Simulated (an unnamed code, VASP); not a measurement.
# NaCl in VASP and in the unnamed code

```
Na Cl
1.0
     4.53530   -0.02307   -0.04121
    -0.03996    7.60972    0.03572
    -0.07203    0.03605    8.00632
Na Cl
4 4
Cartesian
  2.1467 1.2599 5.9882
  4.4545 4.9773 5.8704
  4.5300 2.4015 2.2190
  2.1890 6.4497 1.8584
  4.3605 0.2537 5.9530
  2.3026 3.6739 6.0561
  2.2497 4.0017 1.9638
  -0.0043 7.4500 2.0533
```

Change from the starting cell: cell x2, atoms moved at random (sigma 0.1 Å) and cell strained at random (1.5 %), then relaxed without symmetry.

Alike in both runs: task relaxation of cell and atoms; functional PBE; dispersion D3(BJ); k mesh 4 × 2 × 2; occupations gaussian, width 0.1 eV; no spin polarisation.

|  | VASP | unnamed code |
| --- | --- | --- |
| version | VASP 6.6.1 | unnamed code |
| potentials or method | VASP PAW PBE potentials, release 64 (Na_pv, Cl) | scalar-relativistic, plane waves, PAW |
| plane-wave cutoff (eV) | 600 | 420 |
| valence electrons in the cell | 56 | 64 |

```tsv
	VASP	unnamed code	unnamed code less VASP
gap on the k mesh at the Fermi level, each at its own relaxed structure (eV)	5.23	4.86	-0.376
relaxed volume (Å³/atom)	21.67	26.45	+4.782
relaxed length of the cell vector where the two differ most in proportion (Å)	7.867	5.577	-2.2898
```

One of these differences is far larger than is usual between the two programs; its cause wasn't traced. VASP's potentials hold 56 valence electrons a cell and the unnamed code's 64, so a difference there can come from the potentials and not from the codes.

Noted on VASP's run: the volume moved by over 15 %.

Run times:

|  | VASP | unnamed code |
| --- | --- | --- |
| wall time | not given | 92 s |
| run on | 1 core | 1 thread |
| processor | AMD EPYC 9R45 (Zen 5) | Intel Xeon Platinum 8488C (Sapphire Rapids) |
| launch command | `mpirun -np 1 vasp_std > vasp.out` | `dft run input.yaml --threads 1 --pin off --max-ram 2048MiB --backend cpu --events-out ev --progress --plain --runs-dir out` |

Each run was timed once on a host shared with other jobs, which can slow it. The unnamed code's time covers its whole relaxation, of 17 steps. The unnamed code was a development build. These times show the scale of the cost.
